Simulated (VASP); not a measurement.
# Mg (Im-3m) in VASP: a series of runs, part 2 of 2

VASP 6.6.1.

### 4 Electric field gradients, PBE (volume scaled by 1.04)

INCAR

```
SYSTEM = Mg
  PREC = Accurate
  ENCUT = 520
  EDIFF = 1E-8
  ISMEAR = -1
  SIGMA = 0.05
  LREAL = .False.
  LASPH = .True.
  NELM = 80
  ALGO = Normal
  ISIF = 2
  LWAVE = .False.
  LCHARG = .False.
  GGA = PE
  LEFG = .True.
  NBANDS = 7
```

KPOINTS

```
regular mesh
0
Gamma
  13 13 13
  0 0 0
```

POSCAR

```
Mg
1.0
   -1.8154403820      1.8154403820      1.8154403820
    1.8154403820     -1.8154403820      1.8154403820
    1.8154403820      1.8154403820     -1.8154403820
Mg
1
Direct
    0.0000000000      0.0000000000      0.0000000000
```

Potentials or basis: VASP PAW PBE potentials, release 64 (Mg).

Run with:

```sh
> cat potpaw_PBE.64/Mg/POTCAR > POTCAR
> mpirun -np 1 vasp_std > vasp.out
```

OUTCAR:

```text
SYSTEM = Mg
   PREC = Accurate
   ENCUT = 520
   EDIFF = 1E-8
   ISMEAR = -1
   LREAL = .False.
   LASPH = .True.
   NELM = 80
   ISIF = 2
   GGA = PE

 ion  position               nearest neighbor table
   1  0.000  0.000  0.000-

  LATTYP: Found a body centered cubic cell.
 ALAT       =     3.6308807640

  Lattice vectors:

 A1 = (  -1.8154403820,   1.8154403820,   1.8154403820)
 A2 = (   1.8154403820,  -1.8154403820,   1.8154403820)
 A3 = (   1.8154403820,   1.8154403820,  -1.8154403820)

Analysis of symmetry for initial positions (statically):
=====================================================================
 Subroutine PRICEL returns:
 Original cell was already a primitive cell.

 Routine SETGRP: Setting up the symmetry group for a
 body centered cubic supercell.

 Subroutine GETGRP returns: Found 48 space group operations
 (whereof 48 operations were pure point group operations)
 out of a pool of 48 trial point group operations.

The static configuration has the point symmetry O_h .

Analysis of symmetry for dynamics (positions and initial velocities):
=====================================================================
 Subroutine PRICEL returns:
 Original cell was already a primitive cell.

 Routine SETGRP: Setting up the symmetry group for a
 body centered cubic supercell.

 Subroutine GETGRP returns: Found 48 space group operations
 (whereof 48 operations were pure point group operations)
 out of a pool of 48 trial point group operations.

The dynamic configuration has the point symmetry O_h .

 Subroutine INISYM returns: Found 48 space group operations
 (whereof 48 operations are pure point group operations),
 and found     1 'primitive' translations

----------------------------------------------------------------------------------------

                                     Primitive cell

  volume of cell :      23.9335

  direct lattice vectors                    reciprocal lattice vectors
    -1.815440382  1.815440382  1.815440382     0.000000000  0.275415268  0.275415268
     1.815440382 -1.815440382  1.815440382     0.275415268  0.000000000  0.275415268
     1.815440382  1.815440382 -1.815440382     0.275415268  0.275415268  0.000000000

  length of vectors
     3.144434980  3.144434980  3.144434980     0.389496008  0.389496008  0.389496008

  position of ions in fractional coordinates (direct lattice)
     0.000000000  0.000000000  0.000000000

  ion indices of the primitive-cell ions
   primitive index   ion index
                 1           1

----------------------------------------------------------------------------------------

 KPOINTS: regular mesh

Automatic generation of k-mesh.
 Grid dimensions read from file:
 generate k-points for:   13   13   13

 Generating k-lattice:

  Cartesian coordinates                     Fractional coordinates (reciprocal lattice)
     0.000000000  0.021185790  0.021185790     0.076923077  0.000000000  0.000000000
[... 53 lines left out ...]
   ISPIN  =      1    spin polarized calculation?
   LNONCOLLINEAR =      F non collinear calculations
   LSORBIT =      F    spin-orbit coupling
   LASPH  =      T    aspherical Exc in radial PAW
   ENCUT  =  520.0 eV  38.22 Ry    6.18 a.u.   5.85  5.85  5.85*2*pi/ulx,y,z
   NELM   =     80;   NELMIN=  2; NELMDL= -5     # of ELM steps
   EDIFF  = 0.1E-07   stopping-criterion for ELM
   LREAL  =      F    real-space projection
   EDIFFG = 0.1E-06   stopping-criterion for IOM
   NSW    =      0    number of steps for IOM
   IBRION =     -1    ionic relax: 0-MD 1-quasi-New 2-CG
   NFREE  =      0    steps in history (QN), initial steepest desc. (CG)
   ISIF   =      2    stress and relaxation
   ISYM   =      2    0-nonsym 1-usesym 2-fastsym
   POTIM  = 0.5000    time-step for ionic-motion
   TEBEG  =    0.0;   TEEND  =   0.0 temperature during run
   PSTRESS=    0.0 pullay stress
   NELECT =       2.0000    total number of electrons
   NUPDOWN=      -1.0000    fix difference up-down
   EMIN   =  10.00;   EMAX   =-10.00  energy-range for DOS
   EFERMI =   0.00;   METHOD = LEGACY
   ISMEAR =    -1;   SIGMA  =   0.05  broadening in eV -4-tet -1-fermi 0-gaus
   EFERMI_NEDOS =   21; number of points for ismear=-14 and -15
   IALGO  =     38    algorithm
   IMIX   =      4    mixing-type and parameters
     AMIX     =   0.40;   BMIX     =  1.00
     AMIX_MAG =   1.60;   BMIX_MAG =  1.00
  volume/ion in A,a.u.               =      23.93       161.51
  Fermi-wavevector in a.u.,A,eV,Ry     =   0.715730  1.352534  6.969858  0.512270
  Thomas-Fermi vector in A             =   1.803967
   LORBIT       =      0    0 simple, 1 ext, 2 COOP (PROOUT), +10 PAW based schemes
   GGA     = PE    functional components
[... 5 lines left out ...]
 non-spin polarized calculation
  energy-cutoff  :      520.00
  volume of cell :       23.93
 maximum number of plane-waves:       664
   NGX = 11   NGY = 11   NGZ = 11

 number of electron       2.0000000 magnetization

 Free energy of the ion-electron system (eV)
  ---------------------------------------------------
  ext. energy  EPLUGINS =         0.00000000
  ---------------------------------------------------
  free energy    TOTEN  =        -1.47089437 eV

  energy without entropy =       -1.46595178  energy(sigma->0) =       -1.46842307

 E-fermi :   2.4613     XC(G=0):  -8.3662

 val. band max:        2.4506231788   @ k =  -0.4615   0.4615   0.3077
 cond. band min:       2.5499556886   @ k =   0.3846   0.1538   0.0000
 fundamental gap:      0.0993325099
 Fermi energy:         2.4612741130

 k-point     1 :       0.0000    0.0000    0.0000
  band No.  band energies     occupation
      1      -4.3305      2.00000
      2      15.1742      0.00000
      3      15.1742      0.00000
      4      15.1742      0.00000
      5      16.9963      0.00000
      6      16.9963      0.00000
      7      16.9963      0.00000
[... 221 lines left out ...]
 k-point    24 :       0.2308    0.0769    0.0769
  band No.  band energies     occupation
      1      -1.9201      2.00000
      2       6.4101      0.00000
      3       9.3165      0.00000
      4      10.1833      0.00000
      5      15.9585      0.00000
      6      16.4896      0.00000
      7      19.3541      0.00000

 [... further k-points ...]
[... 5 lines left out ...]
  --------------------------------------------------------------------------------------
  -------------------------------------------------------------------------------------
  Total       -0.2048695     -0.2048695     -0.2048695      0.0000000      0.0000000     -0.0000000
  in kB      -13.7145634    -13.7145634    -13.7145634      0.0000000      0.0000000     -0.0000000
  external PRESSURE =     -13.7145634 kB  Pullay stress =       0.0000000 kB

 VOLUME and BASIS-vectors are now :
 -----------------------------------------------------------------------------
  energy-cutoff  :      520.00
  volume of cell :       23.93
      direct lattice vectors                 reciprocal lattice vectors
    -1.815440382  1.815440382  1.815440382     0.000000000  0.275415268  0.275415268
     1.815440382 -1.815440382  1.815440382     0.275415268  0.000000000  0.275415268
     1.815440382  1.815440382 -1.815440382     0.275415268  0.275415268  0.000000000

 POSITION                                       TOTAL-FORCE (eV/Angst)
 -----------------------------------------------------------------------------------
      0.00000      0.00000      0.00000         0.000000     -0.000000      0.000000
 -----------------------------------------------------------------------------------
    total drift:                                0.000000      0.000000      0.000000

  FREE ENERGIE OF THE ION-ELECTRON SYSTEM (eV)
  ---------------------------------------------------
  free  energy   TOTEN  =        -1.4708943683 eV

  energy  without entropy=       -1.4659517757  energy(sigma->0) =       -1.46842307

 Electric field gradients (V/A^2)
---------------------------------------------------------------------
 ion       V_xx      V_yy      V_zz      V_xy      V_xz      V_yz
---------------------------------------------------------------------
   1       0.000    -0.000    -0.000    -0.000    -0.000    -0.000
---------------------------------------------------------------------

 Electric field gradients after diagonalization (V/A^2)
 (convention: |V_zz| > |V_xx| > |V_yy|)
----------------------------------------------------------------------
 ion       V_xx      V_yy      V_zz     asymmetry (V_yy - V_xx)/ V_zz
----------------------------------------------------------------------
   1       0.000     0.000    -0.000       0.000
----------------------------------------------------------------------

           NMR quadrupolar parameters

 Cq : quadrupolar parameter    Cq=e*Q*V_zz/h
 eta: asymmetry parameters     (V_yy - V_xx)/ V_zz
 Q  : nuclear electric quadrupole moment in mb (millibarn)
----------------------------------------------------------------------
 ion       Cq(MHz)       eta       Q (mb)
----------------------------------------------------------------------
   1      -0.000       0.000       1.000
----------------------------------------------------------------------
```

OSZICAR:

```text
N       E                     dE             d eps       ncg     rms          rms(c)
DAV:   1    -0.791564051932E+00   -0.79156E+00   -0.88317E+02  1239   0.203E+02
DAV:   2    -0.147657075051E+01   -0.68501E+00   -0.67027E+00  1603   0.108E+01
DAV:   3    -0.147900885819E+01   -0.24381E-02   -0.24371E-02  1505   0.754E-01
DAV:   4    -0.147901316819E+01   -0.43100E-05   -0.43099E-05  1659   0.244E-02
DAV:   5    -0.147901318344E+01   -0.15252E-07   -0.15255E-07  1596   0.978E-04    0.674E-01
DAV:   6    -0.147525083947E+01    0.37623E-02   -0.35800E-04  1372   0.134E-01    0.432E-01
DAV:   7    -0.147088652136E+01    0.43643E-02   -0.16373E-03  1246   0.239E-01    0.254E-02
DAV:   8    -0.147089515928E+01   -0.86379E-05   -0.91262E-06  1750   0.186E-02    0.588E-03
DAV:   9    -0.147089456500E+01    0.59428E-06   -0.77059E-07  1386   0.352E-03    0.411E-04
DAV:  10    -0.147089446455E+01    0.10044E-06   -0.43837E-09  1785   0.357E-04    0.193E-04
DAV:  11    -0.147089437193E+01    0.92624E-07   -0.46751E-10   938   0.146E-04    0.740E-06
DAV:  12    -0.147089436835E+01    0.35816E-08   -0.10252E-11   868   0.167E-05
   1 F= -.14708944E+01 E0= -.14684231E+01  d E =-.494259E-02
```

Run time: 17 s. Hardware: 1 thread of Intel Xeon 8259CL, shared host; peak memory 0.14 GiB.

What came out:

```yaml
Free_energy: -1.4709 eV
Pressure: -1.4 GPa
Band_gap_on_the_k_mesh: zero (band 1 reaches 4.90 eV, above the bottom of band 2 at 1.61 eV)
```

Caveat: the cell differs from its parent crystal (volume scaled by 1.04); without QUAD_EFG the Cq values of the log hold for a quadrupole moment of 1 mb, not for the nuclei.

### 5 Density of states, PBE

This run uses another cell than the first one, of 23.01 Å³/atom, 1.020 times its volume.

POSCAR

```
Mg
1.0
   -1.7918605652      1.7918605652      1.7918605652
    1.7918605652     -1.7918605652      1.7918605652
    1.7918605652      1.7918605652     -1.7918605652
Mg
1
Direct
    0.0000000000      0.0000000000      0.0000000000
```

INCAR.step1

```
  PREC = Accurate
  ENCUT = 520
  EDIFF = 1E-7
  ISMEAR = -1
  SIGMA = 0.05
  LREAL = F
  LASPH = T
  NELM = 60
  ALGO = Normal
  ISIF = 2
  LWAVE = F
  LCHARG = T
  GGA = PE
  NBANDS = 7
```

KPOINTS.step1

```
Automatic mesh
0
Gamma
  13 13 13
```

INCAR.step2

```
  PREC = Accurate
  ENCUT = 520
  EDIFF = 1E-7
  ISMEAR = -5
  SIGMA = 0.05
  LREAL = F
  LASPH = T
  NELM = 60
  ALGO = Normal
  ISIF = 2
  LWAVE = F
  LCHARG = F
  GGA = PE
  LORBIT = 10
  NEDOS = 1001
  ICHARG = 11
```

KPOINTS.step2

```
Automatic mesh
0
Gamma
  20 20 20
```

Run with:

```sh
> cat potpaw_PBE.64/Mg/POTCAR > POTCAR
> cp INCAR.step1 INCAR
> cp KPOINTS.step1 KPOINTS
> mpirun -np 1 vasp_std > vasp.out
> cp INCAR.step2 INCAR
> cp KPOINTS.step2 KPOINTS
> mpirun -np 1 vasp_std > vasp.out
```

Run time: 36 s. Hardware: 1 thread of Intel Xeon 8259CL, shared host; peak memory 0.16 GiB.

It converged, with:

```yaml
Valence_electrons_inside_the_program's_atomic_spheres: Mg 0.34
```

Levels at points of the mesh, in eV from the Fermi level:
```
           k point  band 1  band 2  band 3  band 4  band 5
(0.00, 0.00, 0.00)   -6.98   12.95   12.95   12.95   14.98
(0.50, 0.00, 0.00)   -1.53   -0.96    8.57    9.26   10.13
(0.50, 0.50, 0.50)    3.80    3.80    3.80    3.95    3.95
```

Caveat: tetrahedron occupations give inexact forces and stress in metals.

### 6 Summary

| task | cell | k mesh for the DOS | occupations for the DOS | gap on the mesh (eV) | pressure (GPa) |
| --- | --- | --- | --- | --- | --- |
| electric field gradients | a = 3.083 Å, angles 109.5°, 1 atom | - | - | none | 0.6 |
| electric field gradients | a = 3.124 Å, angles 109.5°, 1 atom | - | - | none | -0.8 |
| electric field gradients | a = 3.144 Å, angles 109.5°, 1 atom | - | - | none | -1.4 |
| density of states | a = 3.104 Å, angles 109.5°, 1 atom | 20 × 20 × 20 | tetrahedron | - | - |

Alike in all rows: level PBE; potentials or basis VASP PAW PBE potentials, release 64 (Mg); no spin polarisation; k mesh 13 × 13 × 13; cutoff (eV) 520; smearing fermi-dirac 0.05 eV.

Caveats: tetrahedron occupations give inexact forces and stress in metals (some runs).

Total energies depend on the potentials used, so only differences within one code and one set of settings carry meaning.
